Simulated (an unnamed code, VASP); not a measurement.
## Two plane-wave programs on SiC

```
Si C
1.0
    -3.09204    0.00000    0.00000
     0.00000    0.00000   -5.07390
     0.00000   -5.35556    0.00000
Si C
4 4
Cartesian
  -1.4211 -0.8926 -5.0507
  -0.1035 -3.5704 -5.0507
  0.1035 -1.7852 -2.5138
  -1.6709 -4.4630 -2.5138
  -1.4532 -0.8926 -3.1436
  -0.1124 -3.5704 -3.1436
  0.1124 -1.7852 -0.6067
  -1.6389 -4.4630 -0.6067
```

Change from the starting cell: mode 4 frozen in at -0.114 Å and mode 5 at +0.114 Å (largest displacements).

Alike in both runs: task single point; functional PBE; k mesh 10 × 6 × 6; occupations gaussian, width 0.05 eV; no spin polarisation.

|  | VASP | unnamed code |
| --- | --- | --- |
| version | VASP 6.6.1 | unnamed code |
| potentials or method | VASP PAW PBE potentials, release 64 (Si, C) | scalar-relativistic, plane waves, PAW |
| plane-wave cutoff (eV) | 600 | 520 |
| valence electrons in the cell | 32 | 32 |

The unnamed code gave:

```
gap on the k mesh at the Fermi level (eV)                     : 2.26
least direct gap on the mesh (eV)                             : 2.79
pressure (GPa)                                                : -0.4
traceless stress, the component that is largest in VASP (GPa) : -0.60
rms of the force components (eV/Å)                            : 0.345
```

Question: Which values does VASP return?

Answer: gap on the k mesh at the Fermi level (eV): 2.26; least direct gap on the mesh (eV): 2.78; pressure (GPa): -0.6; traceless stress, the component that is largest in VASP (GPa): -0.61; rms of the force components (eV/Å): 0.346.

Atom by atom the forces differ by 0.001 eV/Å (rms over components). The functional is the same, so the differences come from potentials, cutoffs and numerics.

Cost of the runs:

|  | VASP | unnamed code |
| --- | --- | --- |
| wall time | not given | 32 s |
| run on | 1 core | 2 threads |
| processor | virtual AMD Turin | Arm Neoverse N1 |
| launch command | `mpirun -np 1 vasp_std > vasp.out` | `dft run input.yaml --threads 2 --pin off --max-ram 4096MiB --backend cpu --events-out ev --progress --plain --runs-dir out` |

Each run was timed once on a shared host, so it is rough. A run may also have computed things that aren't shown. The unnamed code was a development build.
